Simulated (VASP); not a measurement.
Wanted: the native input for a VASP 6.6.1 run.

* Task: relaxation of cell and atoms
* Functional: PBEsol
* Potentials or basis: VASP PAW PBE potentials, release 64 (B)
* Cutoff: 500 eV
* k mesh: 8 × 8 × 8
* Occupations: gaussian, width 0.05 eV
* Spin: no spin polarisation
* Dipole correction: no
* Further INCAR settings: ALGO = Normal; EDIFF = 1e-07; IBRION = 2; EDIFFG = -0.01; NSW = 80; ISIF = 3

The structure of B lies in POSCAR:

```
B
1.0
    2.4540000000      1.4168175606      4.1885300000
   -2.4540000000      1.4168175606      4.1885300000
    0.0000000000     -2.8336351212      4.1885300000
B
12
Direct
    0.0104000000      0.6572900000      0.0104000000
    0.0104000000      0.0104000000      0.6572900000
    0.6572900000      0.0104000000      0.0104000000
    0.9896000000      0.3427100000      0.9896000000
    0.9896000000      0.9896000000      0.3427100000
    0.3427100000      0.9896000000      0.9896000000
    0.2206000000      0.6323000000      0.2206000000
    0.2206000000      0.2206000000      0.6323000000
    0.6323000000      0.2206000000      0.2206000000
    0.7794000000      0.3677000000      0.7794000000
    0.7794000000      0.7794000000      0.3677000000
    0.3677000000      0.7794000000      0.7794000000
```

One way to write it, as run:

INCAR

```
SYSTEM = B
PREC = Accurate ; ENCUT = 500
EDIFF = 1E-7 ; ISMEAR = 0
SIGMA = 0.05 ; LREAL = .FALSE.
LASPH = .TRUE. ; NELM = 120
ALGO = Normal ; ISIF = 3
LWAVE = .FALSE. ; LCHARG = .FALSE.
GGA = PS ; IBRION = 2
NSW = 80 ; EDIFFG = -0.01
GGA_COMPAT = .FALSE. ; NELMIN = 4
```

KPOINTS

```
Automatic mesh
0
G
  8 8 8
  0 0 0
```

Potentials or basis: VASP PAW PBE potentials, release 64 (B).

Command:

```bash
$ cat potpaw_PBE.64/B/POTCAR > POTCAR
$ mpirun -np 1 vasp_std > vasp.out
```

It gave:

```yaml
Relaxed_volume: 7.16 Å³/atom
Relaxed_cell: a = 5.031 Å, b = 5.031 Å, c = 5.031 Å, α = 58.01°, β = 58.01°, γ = 58.01°
Space_group_after_relaxing_to_0.1_Å: R-3m (No. 166)
Energy_gained_by_relaxing: 5.1 meV/atom
Ionic_steps: 8
Pressure_after_relaxing: 0.0 GPa
Largest_force_after_relaxing: 0.005 eV/Å
Band_gap_on_the_k_mesh: 1.33 eV (least direct gap 1.67 eV)
```

Caveat: the PAW data sets were made with another functional, which shifts forces and pressure a little.

Wall time 6.7 min on 1 thread of Oxide Virtual Turin-like Processor (shared host), peak memory 0.25 GiB.
